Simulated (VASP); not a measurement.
A run of VASP 6.6.1 is set up as follows.

Contents of POSCAR:

```
SrO
1.0
    0.0000000000      2.4766966328      2.6402929365
    2.4766966328      0.0000000000      2.6402929365
    2.4766966328      2.4766966328      0.0000000000
Sr O
1 1
Direct
    0.0000000000      0.0000000000      0.0000000000
    0.5000000000      0.5000000000      0.5000000000
```

INCAR.step1

```
SYSTEM = SrO
  PREC = Accurate
  ENCUT = 520
  EDIFF = 1E-5
  ISMEAR = 0
  SIGMA = 0.01
  LREAL = .False.
  LASPH = .True.
  NELM = 60
  ALGO = Normal
  ISIF = 2
  LWAVE = .True.
  GGA = PE
  NBANDS = 15
```

File INCAR.step2:

```
SYSTEM = SrO
  PREC = Accurate
  ENCUT = 520
  EDIFF = 1E-7
  ISMEAR = 0
  SIGMA = 0.01
  LREAL = .False.
  LASPH = .True.
  NELM = 60
  ALGO = Normal
  ISIF = 2
  LWAVE = .False.
  LCHARG = .True.
  GGA = PE
  LHFCALC = .True.
  HFSCREEN = 0.2079
  PRECFOCK = Normal
  LELF = .True.
  LVHAR = .True.
  ISTART = 1
  NBANDS = 15
```

KPOINTS

```
regular mesh
0
Gamma
  6 6 6
  0 0 0
```

Potentials or basis: VASP PAW PBE potentials, release 64 (Sr_sv, O).

Command:

```console
$ cat potpaw_PBE.64/Sr_sv/POTCAR potpaw_PBE.64/O/POTCAR > POTCAR
$ cp INCAR.step1 INCAR
$ mpirun -np 1 vasp_std > vasp.out
$ cp INCAR.step2 INCAR
$ mpirun -np 1 vasp_std > vasp.out
```

Problem. Estimate the band gap on the k mesh.

Solution. 4.59 eV (least direct gap 4.61 eV).

Problem. Estimate the pressure.

Solution. 7.4 GPa.

Stress tensor (GPa, compression positive):
```
10.93  0.00  0.00
 0.00 10.93  0.00
 0.00  0.00  0.46
```

Caveat: the cell differs from its parent crystal (epitaxial xy strain -4.0%); the stress differs along the axes, from 0 to 11 GPa; the PAW data sets were made with another functional, which shifts forces and pressure a little. A k mesh can miss the band edges.

Run time: the HSE06 single point behind this (2 atoms in its input) took 46 min (wall time) on one MPI rank of AMD EPYC 9R45 (Zen 5). The host was shared, so the time is rough.
